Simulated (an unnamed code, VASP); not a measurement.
**Two plane-wave programs on C**

Contents of INCAR:

```
SYSTEM = C
ALGO = Normal
EDIFF = 1E-7
EDIFFG = -0.04
ENCUT = 1300
GGA = PE
GGA_COMPAT = .FALSE.
IBRION = 2
ISIF = 3
ISMEAR = 0
LASPH = .TRUE.
LCHARG = .FALSE.
LREAL = .FALSE.
LWAVE = .FALSE.
NELM = 120
NELMIN = 4
NSW = 90
PREC = Accurate
SIGMA = 0.1
```

The input KPOINTS:

```
k-points
0
G
  12 12 8
  0 0 0
```

POSCAR

```
C
1.0
    2.3136744700      0.0000000000      0.0000000000
   -1.1568372400      2.0037008700      0.0000000000
    0.0000000000      0.0000000000      2.4702876700
C
2
Direct
    0.6666666700      0.3333333300      0.3532462500
    0.3333333300      0.6666666700      0.6467537500
```

Input for the unnamed code:

```yaml
crystal:
  lattice:
    - [2.31367447, 0.0, 0.0]
    - [-1.15683724, 2.00370087, 0.0]
    - [0.0, 0.0, 2.47028767]
  atoms:
    - { symbol: C, position: [0.66666667, 0.33333333, 0.35324625] }
    - { symbol: C, position: [0.33333333, 0.66666667, 0.64675375] }
basis:
  ecutwfc: 420
kpoints:
  mp_grid: { grid: [12, 12, 8] }
hamiltonian:
  xc: pbe
scf:
  occupations: { method: gaussian, width: 0.1 }
  lower_state_search: "off"
output:
  forces: true
  stress: true
  eigenvalues: true
relax:
  adjacent_minimum: "off"
  f_tol: 0.04
  max_steps: 70
  cell: { stress_tol: 0.4 }
```

Alike in both runs: task relaxation of cell and atoms; functional PBE; k mesh 12 × 12 × 8; occupations gaussian, width 0.1 eV; no spin polarisation.

|  | VASP | unnamed code |
| --- | --- | --- |
| version | VASP 6.6.1 | unnamed code |
| potentials or method | VASP PAW PBE potentials, release 64 (C_h) | scalar-relativistic, plane waves, PAW |
| plane-wave cutoff (eV) | 1300 | 420 |
| valence electrons in the cell | 8 | 8 |

|  | VASP | unnamed code | unnamed code less VASP |
| --- | --- | --- | --- |
| gap on the k mesh at the Fermi level, each at its own relaxed structure (eV) | none | none | - |
| relaxed volume (Å³/atom) | 9.36 | 10.58 | +1.225 |
| relaxed length of the cell vector where the two differ most in proportion (Å) | 3.555 | 4.015 | +0.4598 |

A gap of «none» marks a metal or a gap that the smearing closes. One of these differences is far larger than is usual between the two programs; its cause wasn't traced.

Noted on VASP's run: the volume moved by over 15 %.

Cost of the runs:

|  | unnamed code | VASP |
| --- | --- | --- |
| wall time | 53 s | not given |
| run on | 1 thread | 1 core |
| processor | Arm Neoverse N1 | AMD EPYC 7R43 (Zen 3) |
| launch command | `dft run input.yaml --threads 1 --pin off --max-ram 2560MiB --backend cpu --events-out ev --progress --plain --runs-dir out` | `mpirun -np 1 vasp_std > vasp.out` |

Each run was timed once on a host shared with other jobs, which can slow it. The unnamed code's time covers its whole relaxation, of 22 steps. The unnamed code was a development build.
